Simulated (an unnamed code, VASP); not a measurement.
## Two plane-wave programs on YSc2Pt2

```
CELL_PARAMETERS angstrom
-2.46228 2.46228 4.82798
2.46228 -2.46228 4.82798
2.46228 2.46228 -4.82798
ATOMIC_POSITIONS crystal
Y 0.00000 0.00000 0.00000
Sc 0.65739 0.65739 0.00000
Sc 0.34261 0.34261 0.00000
Pt 0.25000 0.75000 0.50000
Pt 0.75000 0.25000 0.50000
```

Alike in both runs: functional PBE; k mesh 6 × 6 × 6; occupations gaussian, width 0.1 eV; no spin polarisation.

The unnamed code relaxed the structure, and its values are those at the end. VASP's run is a single point on that final structure, the one shown.

|  | VASP | unnamed code |
| --- | --- | --- |
| version | VASP 6.6.1 | unnamed code |
| potentials or method | VASP PAW PBE potentials, release 64 (Y_sv, Sc_sv, Pt) | scalar-relativistic, plane waves, PAW |
| plane-wave cutoff (eV) | 520 | 420 |
| valence electrons in the cell | 53 | 69 |

|  | VASP | unnamed code | unnamed code less VASP |
| --- | --- | --- | --- |
| gap on the k mesh at the Fermi level (eV) | none | none | - |
| pressure (GPa) | 0.6 | 0.3 | -0.27 |
| rms of the force components (eV/Å) | 0.004 | 0.013 | +0.0091 |

A gap of «none» marks a metal or a gap that the smearing closes. VASP's potentials hold 53 valence electrons a cell and the unnamed code's 69, so a difference there can come from the potentials and not from the codes.

Neither program's run includes spin-orbit coupling.

How long it took:

|  | unnamed code | VASP |
| --- | --- | --- |
| wall time | 97 s | not given |
| run on | 1 thread | 1 core |
| processor | Arm Neoverse V2 | Intel Xeon Platinum 8488C (Sapphire Rapids) |
| launch command | `dft run input.yaml --threads 1 --pin off --max-ram 2560MiB --backend cpu --events-out ev --progress --plain --runs-dir out` | `mpirun -np 1 vasp_std > vasp.out` |

Each time is that of a single run on a host shared with other jobs, which can slow it. The unnamed code's time covers its whole relaxation, of 13 steps. The unnamed code was a development build.
